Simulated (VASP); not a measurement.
A run of VASP 6.6.1 is set up as follows.

The input POSCAR:

```
BAs
1.0
    0.0000000000      2.3885000000      2.3885000000
    2.3885000000      0.0000000000      2.3885000000
    2.3885000000      2.3885000000      0.0000000000
B As
1 1
Direct
    0.0000000000      0.0000000000      0.0000000000
    0.2500000000      0.2500000000      0.2500000000
```

INCAR.step1

```
PREC = Accurate ; ENCUT = 420
EDIFF = 1E-5 ; ISMEAR = 0
SIGMA = 0.01 ; LREAL = False
LASPH = True ; NELM = 120
ALGO = Normal ; ISIF = 2
LWAVE = True ; LCHARG = False
GGA = PE ; NBANDS = 11
GGA_COMPAT = False
```

INCAR.step2

```
PREC = Accurate ; ENCUT = 420
EDIFF = 1E-6 ; ISMEAR = 0
SIGMA = 0.01 ; LREAL = False
LASPH = True ; NELM = 120
ALGO = Normal ; ISIF = 2
LWAVE = False ; LCHARG = False
GGA = B3 ; LHFCALC = True
AEXX = 0.2 ; AGGAX = 0.72
AGGAC = 0.81 ; ALDAC = 0.19
PRECFOCK = Normal ; ISTART = 1
NBANDS = 11 ; GGA_COMPAT = False
```

File KPOINTS:

```
Automatic mesh
0
Gamma
  4 4 4
```

Potentials or basis: VASP PAW PBE potentials, release 64 (B, As).

The run is started by

```sh
$ cat potpaw_PBE.64/B/POTCAR potpaw_PBE.64/As/POTCAR > POTCAR
$ cp INCAR.step1 INCAR
$ mpirun -np 1 vasp_std > vasp.out
$ cp INCAR.step2 INCAR
$ mpirun -np 1 vasp_std > vasp.out
```

**Question.** Predict the pressure.

**Answer.** 4.8 GPa.

**Question.** Estimate the band gap on the k mesh.

**Answer.** 2.84 eV (least direct gap 4.69 eV).

Caveat: the k points lie up to 0.57 Å⁻¹ apart; the PAW data sets were made with another functional, which shifts forces and pressure a little. A k mesh can miss the band edges.

Timing: the B3LYP single point behind this (2 atoms in its input) needed 87 s of wall time on one MPI rank of Intel Xeon 8481C. The host was shared with other jobs, which can slow a run.
